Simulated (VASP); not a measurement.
Input of a VASP 6.6.1 run:

INCAR

```
SYSTEM = WSe2
PREC = Accurate
ENCUT = 400
EDIFF = 1E-6
ISMEAR = 0
SIGMA = 0.04
LREAL = .False.
LASPH = .True.
NELM = 120
ALGO = Normal
ISIF = 2
LWAVE = .False.
LCHARG = .True.
LDIPOL = .True.
IDIPOL = 3
DIPOL = 0.5 0.5 0.375
GGA = PS
IVDW = 13
LELF = .True.
LVHAR = .True.
LVACPOTAV = .True.
NBANDS = 20
GGA_COMPAT = .False.
NELMDL = -8
```

KPOINTS

```
Automatic mesh
0
Gamma
  12 12 1
  0 0 0
```

File POSCAR:

```
WSe2
1.0
    3.2196941281      0.0000000000      0.0000000000
   -1.6098470640      2.7883369073      0.0000000000
    0.0000000000      0.0000000000     24.7600000000
Se W
2 1
Direct
    0.6666666667      0.3333333333      0.3067031325
    0.6666666667      0.3333333333      0.4431995024
    0.3333333333      0.6666666667      0.3749163831
```

Potentials or basis: VASP PAW PBE potentials, release 64 (Se, W_sv).

The run is started by

```bash
$ cat potpaw_PBE.64/Se/POTCAR potpaw_PBE.64/W_sv/POTCAR > POTCAR
$ mpirun -np 1 vasp_std > vasp.out
```

(1) What does it give for the band gap on the k mesh?

(2) What does it give for the dispersion energy per atom?

(3) Estimate the largest force.

Answers

(1) 1.61 eV (least direct gap 1.91 eV).

(2) -0.198 eV.

(3) 0.076 eV/Å.

Caveat: the PAW data sets were made with another functional, which shifts forces and pressure a little; spin-orbit coupling is left out, which moves the levels of the heavy elements.

The PBEsol+D4 single point behind this (3 atoms in its input) needed 1.7 min of wall time on one MPI rank of Intel Xeon (Emerald Rapids). The host was shared with other jobs, which can slow a run.
